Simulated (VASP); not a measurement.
Write the native input for VASP 6.6.1 that does the following.

- Task: single point
- Functional: HSE06
- Potentials or basis: VASP PAW PBE potentials, release 64 (H)
- Cutoff: 400 eV
- k mesh: 1 × 1 × 1
- Occupations: gaussian, width 0.02 eV
- Spin: no spin polarisation
- Dipole correction: no
- Grid for exact exchange (PRECFOCK): Normal
- Further INCAR settings: ALGO = Normal; EDIFF = 1e-06; NBANDS = 8
- Share of exact exchange: 0.25
- Screening parameter: 0.2079 1/Å

The system is H2, in a box.

```
H
1.0
    10.00000    0.00000    0.00000
     0.00000   10.00000    0.00000
     0.00000    0.00000   10.00000
H
2
Cartesian
  5.0000 5.0000 4.6100
  5.0000 5.0000 5.3900
```

These files were run (other wordings do the same):

POSCAR

```
H
1.0
   10.0000000000      0.0000000000      0.0000000000
    0.0000000000     10.0000000000      0.0000000000
    0.0000000000      0.0000000000     10.0000000000
H
2
Direct
    0.5000000000      0.5000000000      0.4610000000
    0.5000000000      0.5000000000      0.5390000000
```

INCAR.step1

```
SYSTEM = H
PREC     = Accurate       ! precision mode
ENCUT    = 400            ! plane-wave cutoff, eV
EDIFF    = 1E-5           ! SCF threshold, eV
ISMEAR   = 0              ! smearing method
SIGMA    = 0.02           ! smearing width, eV
LREAL    = .False.        ! projectors in reciprocal space
LASPH    = .True.         ! aspherical terms in the spheres
NELM     = 120            ! most SCF steps
ALGO     = Normal         ! electronic algorithm
ISIF     = 2              ! what is computed and relaxed
LWAVE    = .True.         ! write WAVECAR
LCHARG   = .False.        ! write CHGCAR
GGA      = PE             ! functional
NBANDS   = 8              ! bands
GGA_COMPAT= .False.      
NELMDL   = -8
```

INCAR.step2

```
SYSTEM = H
PREC     = Accurate       ! precision mode
ENCUT    = 400            ! plane-wave cutoff, eV
EDIFF    = 1E-6           ! SCF threshold, eV
ISMEAR   = 0              ! smearing method
SIGMA    = 0.02           ! smearing width, eV
LREAL    = .False.        ! projectors in reciprocal space
LASPH    = .True.         ! aspherical terms in the spheres
NELM     = 120            ! most SCF steps
ALGO     = Normal         ! electronic algorithm
ISIF     = 2              ! what is computed and relaxed
LWAVE    = .False.        ! write WAVECAR
LCHARG   = .False.        ! write CHGCAR
GGA      = PE             ! functional
LHFCALC  = .True.         ! exact exchange
HFSCREEN = 0.2079         ! screening, 1/A
PRECFOCK = Normal       
ISTART   = 1            
NBANDS   = 8              ! bands
GGA_COMPAT= .False.
```

KPOINTS

```
regular mesh
0
Gamma
  1 1 1
  0 0 0
```

Potentials or basis: VASP PAW PBE potentials, release 64 (H).

Launch:

```sh
$ cat potpaw_PBE.64/H/POTCAR > POTCAR
$ cp INCAR.step1 INCAR
$ mpirun -np 1 vasp_gam > vasp.out
$ cp INCAR.step2 INCAR
$ mpirun -np 1 vasp_gam > vasp.out
```

Results of the run:

* Largest force: 1.109 eV/Å
* Gap between the frontier levels: 11.11 eV

Caveat: the PAW data sets were made with another functional, which shifts forces and pressure a little.

Wall time 74 s on 1 thread of AMD EPYC 7R43 64-Core Processor (Zen 3), on a shared host, peak memory 0.7 GiB.
